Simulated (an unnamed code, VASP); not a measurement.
# Two plane-wave programs on HC

```
C H
1.0
    12.00000    0.00000    0.00000
     0.00000   12.50000    0.00000
     0.00000    0.00000   13.00000
C H
2 2
Cartesian
  6.0000 6.2500 7.1032
  6.0000 6.2500 5.8968
  6.0000 6.2500 4.8264
  6.0000 6.2500 8.1736
```

Alike in both runs: task single point; functional HSE06; k mesh 1 × 1 × 1; no spin polarisation.

```csv
,VASP,unnamed code
version,VASP 6.6.1,unnamed code
potentials or method,"VASP PAW PBE potentials, release 64 (C_h, H_h)","scalar-relativistic, plane waves, PAW"
plane-wave cutoff (eV),1000,420
occupations,"gaussian, width 0.01 eV",fixed
valence electrons in the cell,10,10
```

```csv
,VASP,unnamed code,unnamed code less VASP
gap on the k mesh at the Fermi level (eV),7.70,7.71,+0.013
rms of the force components (eV/Å),0.357,0.366,+0.0086
```

Atom by atom the forces differ by 0.009 eV/Å (rms over components).

Run times:

|  | VASP | unnamed code |
| --- | --- | --- |
| wall time | not given | 3 s |
| run on | 1 core | 8 threads |
| processor | Intel Xeon Platinum 8259CL (Skylake/Cascade Lake) | Arm Neoverse V2 |
| launch command | `mpirun -np 1 vasp_gam > vasp.out` | `dft run input.yaml --threads 8 --pin off --max-ram 12288MiB --backend cpu --events-out ev --progress --plain --runs-dir out` |

Each run was timed once on a shared host, so it is rough. A run may also have computed things that aren't shown. The unnamed code was a development build. These times show the scale of the cost.
